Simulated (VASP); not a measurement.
# ScAlN2 (sol) (Cm) in VASP: relaxation of cell and atoms with PBEsol

Aim: the relaxation of cell and atoms of ScAlN2 (sol) with PBEsol.

All numbers are computed with VASP 6.6.1; they aren't measurements. Logs are shortened: lines on timing, memory, paths and dates and some standing lists are left out, and cuts for length are marked.

## 1. The cell of the first run

It takes space group Cm (No. 8, monoclinic). The conventional cell has a = 11.790 Å, b = 3.331 Å, c = 5.769 Å, α = 90.00°, β = 119.30°, γ = 90.00°. Within 2.6 Å of Sc (site symmetry m) lie 4 N at 1.96 to 2.02 Å. Within 2.6 Å of Sc (site symmetry m) lie 4 N at 1.96 to 2.02 Å. Within 2.6 Å of Al (site symmetry m) lie 4 N at 1.96 to 2.02 Å. Within 2.6 Å of Al (site symmetry m) lie 4 N at 1.96 to 2.02 Å. N (site symmetry m) has 2 Sc at 1.96 to 2.02 Å and 2 Al at 2.02 Å within 2.6 Å. N (site symmetry m) has 2 Al at 1.96 to 2.02 Å and 2 Sc at 2.02 Å within 2.6 Å. Within 2.6 Å of N (site symmetry m) lie 3 Sc at 1.96 to 2.02 Å and 1 Al at 2.02 Å. N (site symmetry m) has 3 Al at 1.96 to 2.02 Å and 1 Sc at 2.02 Å within 2.6 Å.

## 2. Relaxation of cell and atoms, PBEsol

Input file INCAR:

```
ALGO = Normal
EDIFF = 1E-6
EDIFFG = -0.05
ENCUT = 600
GGA = PS
IBRION = 2
ISIF = 3
ISMEAR = 0
LASPH = True
LCHARG = False
LREAL = False
LWAVE = False
NELM = 100
NSW = 100
PREC = Accurate
SIGMA = 0.1
```

Input file KPOINTS:

```
k-points
0
Gamma
  6 6 6
```

Input file POSCAR:

```
ScAlN2
1.0
   -3.3310000000      0.0000000000      0.0000000000
    0.0000000000      5.7694612400      0.0000000000
    1.6655000000     -2.8847306200     -5.1410000000
Sc Al N
2 2 4
Direct
    0.0000000000      0.3333333300      0.0000000000
    0.7500000000      0.4166666700      0.5000000000
    0.5000000000      0.8333333300      0.0000000000
    0.2500000000      0.9166666700      0.5000000000
    0.8090000000      0.1423333300      0.6180000000
    0.3090000000      0.6423333300      0.6180000000
    0.5590000000      0.2256666700      0.1180000000
    0.0590000000      0.7256666700      0.1180000000
```

Potentials or basis: VASP PAW PBE potentials, release 64 (Sc_sv, Al, N).

The run is started by

```
$ cat potpaw_PBE.64/Sc_sv/POTCAR potpaw_PBE.64/Al/POTCAR potpaw_PBE.64/N/POTCAR > POTCAR
$ mpirun -np 1 vasp_std > vasp.out
```

OUTCAR:

```text
EDIFF = 1E-6
   EDIFFG = -0.05
   ENCUT = 600
   GGA = PS
   IBRION = 2
   ISIF = 3
   ISMEAR = 0
   LASPH = True
   LREAL = False
   NELM = 100
   NSW = 100
   PREC = Accurate

 ion  position               nearest neighbor table
   1  0.000  0.333  0.000-   5 1.96   7 2.02   7 2.02   8 2.02   2 3.21   2 3.21   4 3.21   4 3.21
                             4 3.21   2 3.21   3 3.33   3 3.33   3 3.33   3 3.33
   2  0.750  0.417  0.500-   7 1.96   6 2.02   6 2.02   5 2.02   3 3.21   3 3.21   1 3.21   1 3.21
                             3 3.21   1 3.21   4 3.33   4 3.33   4 3.33   4 3.33
   3  0.500  0.833  0.000-   6 1.96   8 2.02   8 2.02   7 2.02   4 3.21   4 3.21   2 3.21   2 3.21
                             4 3.21   2 3.21   1 3.33   1 3.33   1 3.33   1 3.33
   4  0.250  0.917  0.500-   8 1.96   5 2.02   5 2.02   6 2.02   1 3.21   1 3.21   3 3.21   3 3.21
                             1 3.21   3 3.21   2 3.33   2 3.33   2 3.33   2 3.33
   5  0.809  0.142  0.618-   1 1.96   4 2.02   4 2.02   2 2.02
   6  0.309  0.642  0.618-   3 1.96   2 2.02   2 2.02   4 2.02
   7  0.559  0.226  0.118-   2 1.96   1 2.02   1 2.02   3 2.02
   8  0.059  0.726  0.118-   4 1.96   3 2.02   3 2.02   1 2.02

  LATTYP: Found a body centered orthorhombic cell.
 ALAT       =     3.3310000000
 B/A-ratio  =     1.7320508076
 C/A-ratio  =     3.0867607325

  Lattice vectors:

 A1 = (  -1.6655000000,   2.8847306200,   5.1410000000)
 A2 = (   1.6655000000,  -2.8847306200,   5.1410000000)
 A3 = (   1.6655000000,   2.8847306200,  -5.1410000000)

Analysis of symmetry for initial positions (statically):
=====================================================================
 Subroutine PRICEL returns:
 Original cell was already a primitive cell.

 Routine SETGRP: Setting up the symmetry group for a
 body centered orthorhombic supercell.

 Subroutine GETGRP returns: Found  2 space group operations
 (whereof  2 operations were pure point group operations)
 out of a pool of  8 trial point group operations.

The static configuration has the point symmetry C_1h.

Analysis of symmetry for dynamics (positions and initial velocities):
=====================================================================
 Subroutine PRICEL returns:
 Original cell was already a primitive cell.

 Routine SETGRP: Setting up the symmetry group for a
 body centered orthorhombic supercell.

 Subroutine GETGRP returns: Found  2 space group operations
 (whereof  2 operations were pure point group operations)
 out of a pool of  8 trial point group operations.

The dynamic configuration has the point symmetry C_1h.

 Subroutine INISYM returns: Found  2 space group operations
 (whereof  2 operations are pure point group operations),
 and found     1 'primitive' translations

----------------------------------------------------------------------------------------

                                     Primitive cell

  volume of cell :      98.8001

  direct lattice vectors                    reciprocal lattice vectors
    -3.331000000  0.000000000  0.000000000    -0.300210147  0.000000000 -0.097257343
     0.000000000  5.769461240  0.000000000     0.000000000  0.173326409 -0.097257343
     1.665500000 -2.884730620 -5.141000000     0.000000000  0.000000000 -0.194514686

  length of vectors
     3.331000000  5.769461240  6.125801335     0.315571106  0.198748673  0.194514686

  position of ions in fractional coordinates (direct lattice)
     0.000000000  0.333333330  0.000000000
     0.750000000  0.416666670  0.500000000
     0.500000000  0.833333330  0.000000000
     0.250000000  0.916666670  0.500000000
     0.809000000  0.142333330  0.618000000
     0.309000000  0.642333330  0.618000000
     0.559000000  0.225666670  0.118000000
     0.059000000  0.725666670  0.118000000

  ion indices of the primitive-cell ions
   primitive index   ion index
                 1           1
                 2           2
                 3           3
                 4           4
                 5           5
                 6           6
                 7           7
                 8           8

----------------------------------------------------------------------------------------

 KPOINTS: k-points

Automatic generation of k-mesh.
 Grid dimensions read from file:
 generate k-points for:    6    6    6

 Generating k-lattice:

  Cartesian coordinates                     Fractional coordinates (reciprocal lattice)
    -0.050035025  0.000000000 -0.016209557     0.166666667  0.000000000 -0.000000000
     0.000000000  0.028887735 -0.016209557     0.000000000  0.166666667  0.000000000
     0.000000000  0.000000000 -0.032419114     0.000000000  0.000000000  0.166666667

  Length of vectors
     0.052595184  0.033124779  0.032419114

  Shift w.r.t. Gamma in fractional coordinates (k-lattice)
     0.000000000  0.000000000  0.000000000

 Subroutine IBZKPT returns following result:
 ===========================================

 Found     68 irreducible k-points:

 Following reciprocal coordinates:
            Coordinates               Weight
  0.000000  0.000000  0.000000      1.000000
  0.166667  0.000000  0.000000      4.000000
  0.333333  0.000000  0.000000      4.000000
  0.500000  0.000000  0.000000      2.000000
  0.000000  0.166667  0.000000      2.000000
  0.000000  0.166667 -0.166667      2.000000
[... 16 lines left out ...]
  0.500000  0.333333 -0.333333      4.000000
 -0.333333  0.333333  0.000000      4.000000
 [... further k-points ...]
   k-points           NKPTS =     68   k-points in BZ     NKDIM =     68   number of bands    NBANDS=     29
   number of dos      NEDOS =    301   number of ions     NIONS =      8
   total plane-waves  NPLWV =  67200
   dimension x,y,z NGX =    28 NGY =   48 NGZ =   50
   dimension x,y,z NGXF=    56 NGYF=   96 NGZF=  100
   ions per type =               2   2   4
   NGX,Y,Z   is equivalent  to a cutoff of  13.97, 13.83, 13.57 a.u.
   NGXF,Y,Z  is equivalent  to a cutoff of  27.95, 27.66, 27.14 a.u.
 SYSTEM =  unknown system
   PREC   = accura    normal or accurate (medium, high low for compatibility)
   ISTART =      0    job   : 0-new  1-cont  2-samecut
   ICHARG =      2    charge: 1-file 2-atom 10-const
   ISPIN  =      1    spin polarized calculation?
   LNONCOLLINEAR =      F non collinear calculations
   LSORBIT =      F    spin-orbit coupling
   LASPH  =      T    aspherical Exc in radial PAW
   ENCUT  =  600.0 eV  44.10 Ry    6.64 a.u.   6.65 11.52 12.23*2*pi/ulx,y,z
   NELM   =    100;   NELMIN=  2; NELMDL= -5     # of ELM steps
   EDIFF  = 0.1E-05   stopping-criterion for ELM
   LREAL  =      F    real-space projection
   EDIFFG = -.5E-01   stopping-criterion for IOM
   NSW    =    100    number of steps for IOM
   IBRION =      2    ionic relax: 0-MD 1-quasi-New 2-CG
   NFREE  =      1    steps in history (QN), initial steepest desc. (CG)
   ISIF   =      3    stress and relaxation
   ISYM   =      2    0-nonsym 1-usesym 2-fastsym
   POTIM  = 0.5000    time-step for ionic-motion
   TEBEG  =    0.0;   TEEND  =   0.0 temperature during run
   PSTRESS=    0.0 pullay stress
   NELECT =      48.0000    total number of electrons
   NUPDOWN=      -1.0000    fix difference up-down
   EMIN   =  10.00;   EMAX   =-10.00  energy-range for DOS
   EFERMI =   0.00;   METHOD = LEGACY
   ISMEAR =     0;   SIGMA  =   0.10  broadening in eV -4-tet -1-fermi 0-gaus
   EFERMI_NEDOS =   21; number of points for ismear=-14 and -15
   IALGO  =     38    algorithm
   IMIX   =      4    mixing-type and parameters
     AMIX     =   0.40;   BMIX     =  1.00
     AMIX_MAG =   1.60;   BMIX_MAG =  1.00
  volume/ion in A,a.u.               =      12.35        83.34
  Fermi-wavevector in a.u.,A,eV,Ry     =   1.286973  2.432026 22.535320  1.656299
  Thomas-Fermi vector in A             =   2.419015
   LORBIT       =      0    0 simple, 1 ext, 2 COOP (PROOUT), +10 PAW based schemes
   GGA     = PS    functional components
   LHFCALC =     F    Hartree Fock is set to
   AEXX    =    0.0000 exact exchange contribution
   IVDW    =     0    specifies the selected vdW correction
   LEPSILON=     F    determine dielectric tensor
   LRPA    =     F    only Hartree local field effects (RPA)
 conjugate gradient relaxation of ions
 non-spin polarized calculation
 Gauss-broadening in eV      SIGMA  =   0.10
  energy-cutoff  :      600.00
  volume of cell :       98.80
 maximum number of plane-waves:      3349
 NGX is ok and might be reduce to    28
   NGX = 13   NGY = 23   NGZ = 25

--------------------------------------- Ionic step        1  -------------------------------------------

 number of electron      48.0000001 magnetization

 Free energy of the ion-electron system (eV)
  ---------------------------------------------------
  ext. energy  EPLUGINS =         0.00000000
  ---------------------------------------------------
  free energy    TOTEN  =       -67.35321768 eV

  energy without entropy =      -67.35321768  energy(sigma->0) =      -67.35321768

------------------------ aborting loop because EDIFF is reached ----------------------------------------

  FORCE on cell =-STRESS in cart. coord.  units (eV):
  Direction    XX          YY          ZZ          XY          YZ          ZX
  --------------------------------------------------------------------------------------
  -------------------------------------------------------------------------------------
  Total       -0.2976091      0.2631632      2.8707385      0.0000000      0.3821808      0.0000000
  in kB       -4.8261332      4.2675468     46.5528976      0.0000000      6.1975776      0.0000000
  external PRESSURE =      15.3314371 kB  Pullay stress =       0.0000000 kB
[... 107 lines left out ...]
  FREE ENERGIE OF THE ION-ELECTRON SYSTEM (eV)
  ---------------------------------------------------
  free  energy   TOTEN  =       -67.9373895508 eV

  energy  without entropy=      -67.9373895508  energy(sigma->0) =      -67.93738955

[... ionic steps 4 to 34 ...]

--------------------------------------- Ionic step       35  -------------------------------------------

 number of electron      48.0000002 magnetization

------------------------ aborting loop because EDIFF is reached ----------------------------------------
[... 79 lines left out ...]
--------------------------------------- Ionic step       37  -------------------------------------------

 number of electron      48.0000001 magnetization

 Free energy of the ion-electron system (eV)
  ---------------------------------------------------
  ext. energy  EPLUGINS =         0.00000000
  ---------------------------------------------------
  free energy    TOTEN  =       -68.44223971 eV

  energy without entropy =      -68.44223971  energy(sigma->0) =      -68.44223971

 E-fermi :   6.2846     XC(G=0): -11.2764

 val. band max:        5.8755537352   @ k =   0.0000   0.0000   0.0000
 cond. band min:       7.2837420295   @ k =   0.3333   0.0000   0.3333
 fundamental gap:      1.4081882943
 Fermi energy:         6.2845511479

 k-point     1 :       0.0000    0.0000    0.0000
  band No.  band energies     occupation
      1     -41.9229      2.00000
      2     -41.8189      2.00000
      3     -21.0874      2.00000
      4     -20.8235      2.00000
      5     -20.7388      2.00000
      6     -20.6657      2.00000
[... 757 lines left out ...]
     28       9.5221      0.00000
     29      10.7313      0.00000

 [... further k-points ...]
[... 5 lines left out ...]
  --------------------------------------------------------------------------------------
  -------------------------------------------------------------------------------------
  Total       -0.0293934      0.0745655      0.0713915      0.0000000     -0.0375158      0.0000000
  in kB       -0.5133919      1.3023789      1.2469401      0.0000000     -0.6552603      0.0000000
  external PRESSURE =       0.6786424 kB  Pullay stress =       0.0000000 kB
[... 23 lines left out ...]
  FREE ENERGIE OF THE ION-ELECTRON SYSTEM (eV)
  ---------------------------------------------------
  free  energy   TOTEN  =       -68.4422397095 eV

  energy  without entropy=      -68.4422397095  energy(sigma->0) =      -68.44223971

 reached required accuracy - stopping structural energy minimisation
```

Wall time 48 min (1 thread of Intel Xeon 6975P-C (Granite Rapids), shared host); peak memory 0.4 GiB.

What came out:

- Free energy: -68.4422 eV
- Relaxed volume: 11.47 Å³/atom
- Relaxed cell: a = 3.472 Å, b = 6.167 Å, c = 5.587 Å, α = 124.17°, β = 108.10°, γ = 90.00°
- Space group after relaxing (to 0.05 Å): C2/m (No. 12)
- Energy gained by relaxing: 136.1 meV/atom
- Ionic steps: 37
- Pressure after relaxing: 0.1 GPa
- Largest force after relaxing: 0.038 eV/Å
- Band gap on the k mesh: 1.41 eV, indirect (least direct gap 2.45 eV)

Forces in eV/Å, atoms in the order of the input:
```
Sc   0.000  0.003  0.008
Sc   0.000 -0.018  0.001
Al   0.000  0.023  0.006
Al   0.000  0.007  0.028
N    0.000 -0.016  0.004
N    0.000  0.002  0.004
N    0.000  0.000 -0.038
N    0.000 -0.002 -0.012
```

Stress tensor (GPa, compression positive):
```
-0.05  0.00  0.00
 0.00  0.13 -0.07
 0.00 -0.07  0.12
```

The path:
```
step  energy change (eV)  largest force (eV/Å)  pressure (GPa)  volume (Å³)
   1              0.0000                3.0612            1.53        98.80
   2             -0.5654                0.8287           -4.23       100.49
   3             -0.5842                0.6537           -3.67       100.22
   4             -0.6536                0.4972            2.16        96.46
   5             -0.6601                0.3816            0.75        97.29
   6             -0.6882                0.3531            0.22        97.45
   7             -0.6961                0.5743           -0.23        97.59
   8             -0.7147                0.4720           -0.44        97.59
   9             -0.7494                0.2765           -1.08        97.57
  10             -0.7383                0.7185           -2.37        97.49
  11             -0.7571                0.3782           -1.57        97.54
  12             -0.7819                0.3346           -0.53        96.66
  13             -0.7962                0.5461            1.01        95.46
  14             -0.8186                0.3309            0.52        95.39
  15             -0.8273                0.5090            0.05        95.28
  16             -0.8490                0.3967           -0.50        95.25
  17             -0.8560                0.4030           -1.00        95.21
  18             -0.8780                0.2650            0.51        94.16
  19             -0.8787                0.3580            0.86        93.93
  20             -0.9038                0.3396            0.13        93.97
  21             -0.9099                0.4179           -0.42        93.99
  22             -0.9327                0.2746           -0.30        93.55
  23             -0.9370                0.3217           -0.19        93.25
  24             -0.9576                0.2854            0.13        92.75
  25             -0.9664                0.8549            0.72        92.03
  26             -0.9732                0.8592            0.70        91.95
  27             -0.9927                0.8781            0.65        91.71
  28             -1.0158                0.9250            0.95        91.20
  29             -1.0406                0.6100            0.46        91.38
  30             -1.0581                0.3338           -0.29        91.70
  31             -1.0674                0.2624           -0.14        91.64
  32             -1.0769                0.4134            0.29        91.47
  33             -1.0834                0.1911            0.16        91.58
  34             -1.0857                0.1595            0.04        91.69
  35             -1.0882                0.0747           -0.07        91.76
  36             -1.0886                0.0581           -0.12        91.80
  37             -1.0890                0.0378            0.07        91.73
```

Final structure:
```
CELL_PARAMETERS angstrom
-3.47151 0.00000 0.00000
0.00000 6.16709 0.03151
1.73576 -3.11647 -4.30054
ATOMIC_POSITIONS crystal
Sc 0.02524 0.35581 0.05049
Sc 0.78376 0.45354 0.56752
Al 0.53461 0.87167 0.06921
Al 0.27528 0.93778 0.55056
N 0.77269 0.09198 0.54538
N 0.28292 0.63440 0.56584
N 0.52525 0.17352 0.05050
N 0.03624 0.71730 0.07248
```

Levels at points of the mesh, in eV from the valence-band top:
```tsv
k point	band 20	band 21	band 22	band 23	band 24	band 25	band 26	band 27	band 28	band 29
(0.00, 0.00, 0.00)	-2.08	-2.06	-2.00	-1.90	0.00	2.45	3.20	3.34	3.44	4.21
(0.50, 0.00, 0.00)	-2.26	-2.14	-2.04	-1.13	-1.05	2.58	2.59	2.96	3.26	4.32
(0.00, 0.50, 0.00)	-2.07	-1.97	-1.66	-1.64	-1.13	3.00	3.41	3.78	4.09	4.27
(0.00, 0.50, 0.50)	-2.31	-1.96	-1.74	-1.55	-1.08	2.70	3.00	3.76	4.60	4.81
(0.50, 0.50, 0.00)	-2.41	-1.88	-1.73	-1.67	-0.88	2.38	2.44	3.37	3.42	4.49
(0.00, 0.00, 0.50)	-2.59	-2.51	-2.16	-1.96	-1.22	2.70	3.11	3.55	4.00	4.26
```

Caveat: the PAW data sets were made with another functional, which shifts forces and pressure a little; the relaxation stopped at a loose force limit of 0.05 eV/Å, so its end isn't a converged minimum.
